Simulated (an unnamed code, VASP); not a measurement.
Two plane-wave programs on Si5GeC6

```
Si Ge C
1.0
     3.11780    0.00000    0.00000
    -1.55890    2.70010    0.00000
     0.00000    0.00000   15.36523
Si Ge C
5 1 6
Direct
  0.33333 0.66667 0.00529
  0.33333 0.66667 0.33508
  0.33333 0.66667 0.66459
  0.66667 0.33333 0.17021
  0.66667 0.33333 0.49995
  0.66667 0.33333 0.83449
  0.33333 0.66667 0.12952
  0.33333 0.66667 0.45924
  0.33333 0.66667 0.78789
  0.66667 0.33333 0.29437
  0.66667 0.33333 0.62409
  0.66667 0.33333 0.96528
```

Alike in both runs: functional PBE; k mesh 12 × 12 × 2; occupations gaussian, width 0.02 eV; no spin polarisation.

The unnamed code relaxed the structure, and its values are those at the end. VASP's run is a single point on that final structure, the one shown.

```csv
,VASP,unnamed code
version,VASP 6.6.1,unnamed code
potentials or method,"VASP PAW PBE potentials, release 64 (Si, Ge_d, C), cutoff 520 eV","scalar-relativistic, plane waves, PAW"
valence electrons in the cell,58,58
```

|  | VASP | unnamed code | unnamed code less VASP |
| --- | --- | --- | --- |
| gap on the k mesh at the Fermi level (eV) | 2.16 | 2.16 | +0.005 |
| least direct gap on the mesh (eV) | 3.80 | 3.81 | +0.002 |
| pressure (GPa) | -0.1 | 0.0 | +0.09 |
| rms of the force components (eV/Å) | 0.005 | 0.001 | -0.0047 |

With one functional, cell and mesh, what is left measures potentials, basis and numerics.

How long it took:

- unnamed code: 157 s of wall time on 1 thread of an AMD EPYC (Zen 3), started by `dft run input.yaml --threads 1 --pin off --max-ram 2560MiB --backend cpu --events-out ev --progress --plain --runs-dir out`.

Each run was timed once on a shared host, so it is rough. The unnamed code's time covers its whole relaxation, of 4 steps. The unnamed code was a development build. These times show the scale of the cost.
